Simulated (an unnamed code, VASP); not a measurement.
# LiBeS3: VASP beside the unnamed code

Contents of INCAR:

```
PREC     = Accurate       # precision mode
ENCUT    = 600            # plane-wave cutoff, eV
EDIFF    = 1E-6           # SCF threshold, eV
ISMEAR   = 0              # smearing method
SIGMA    = 0.1            # smearing width, eV
LREAL    = F              # projectors in reciprocal space
LASPH    = T              # aspherical terms in the spheres
NELM     = 80             # most SCF steps
ALGO     = Normal         # electronic algorithm
ISIF     = 3              # what is computed and relaxed
LWAVE    = F              # write WAVECAR
LCHARG   = F              # write CHGCAR
GGA      = PE             # functional
IBRION   = 2              # ionic algorithm
NSW      = 90             # ionic steps
EDIFFG   = -0.04          # ionic threshold
```

File KPOINTS:

```
regular mesh
0
Gamma
  4 4 4
```

The input POSCAR:

```
LiBeS3
1.0
    4.1822825900      0.0000000000      0.0000000000
    0.0000000000      4.1822825900      0.0000000000
    0.0000000000      0.0000000000      4.1822825900
Li Be S
1 1 3
Direct
    0.5000000000      0.5000000000      0.4823757100
    0.0000000000      0.0000000000      0.9823757100
    0.0000000000      0.5000000000      0.0000000000
    0.5000000000      0.0000000000      0.0000000000
    0.0000000000      0.0000000000      0.5000000000
```

Input for the unnamed code:

```yaml
crystal:
  lattice:
    - [4.18228259, 0.0, 0.0]
    - [0.0, 4.18228259, 0.0]
    - [0.0, 0.0, 4.18228259]
  atoms:
    - { symbol: Li, position: [0.5, 0.5, 0.48237571] }
    - { symbol: Be, position: [0.0, 0.0, 0.98237571] }
    - { symbol: S, position: [0.0, 0.5, 0.0] }
    - { symbol: S, position: [0.5, 0.0, 0.0] }
    - { symbol: S, position: [0.0, 0.0, 0.5] }
basis:
  ecutwfc: 420
kpoints:
  mp_grid: { grid: [4, 4, 4] }
hamiltonian:
  xc: pbe
scf:
  occupations: { method: gaussian, width: 0.1 }
  lower_state_search: "off"
output:
  forces: true
  stress: true
  eigenvalues: true
relax:
  adjacent_minimum: "off"
  f_tol: 0.04
  max_steps: 70
  cell: { stress_tol: 0.4 }
```

Alike in both runs: task relaxation of cell and atoms; functional PBE; k mesh 4 × 4 × 4; occupations gaussian, width 0.1 eV; no spin polarisation.

```csv
,VASP,unnamed code
version,VASP 6.6.1,unnamed code
potentials or method,"VASP PAW PBE potentials, release 64 (Li_sv, Be, S)","scalar-relativistic, plane waves, PAW"
plane-wave cutoff (eV),600,420
valence electrons in the cell,23,23
```

```csv
,VASP,unnamed code,unnamed code less VASP
"gap on the k mesh at the Fermi level, each at its own relaxed structure (eV)",none,none,-
relaxed volume (Å³/atom),17.02,18.11,+1.096
relaxed length of the cell vector where the two differ most in proportion (Å),6.497,4.174,-2.3224
```

A gap of «none» marks a metal or a gap that the smearing closes. One of these differences is far larger than is usual between the two programs; its cause wasn't traced.

The k mesh is coarse, so the values compare programs but aren't converged. Noted on VASP's run: the cutoff is under 1.25 times that of the potentials, so the pressure is a little rough; the volume moved by over 15 %.

Time and hardware:

|  | VASP | unnamed code |
| --- | --- | --- |
| wall time | not given | 40 s |
| run on | 1 core | 1 thread |
| processor | AMD EPYC 9R45 (Zen 5) | AMD EPYC 7R43 (Zen 3) |
| launch command | `mpirun -np 1 vasp_std > vasp.out` | `dft run input.yaml --threads 1 --pin off --max-ram 2048MiB --backend cpu --events-out ev --progress --plain --runs-dir out` |

Each time is that of a single run on a shared host, so it is rough. The unnamed code's time covers its whole relaxation, of 15 steps. The unnamed code was a development build. These times show the scale of the cost.
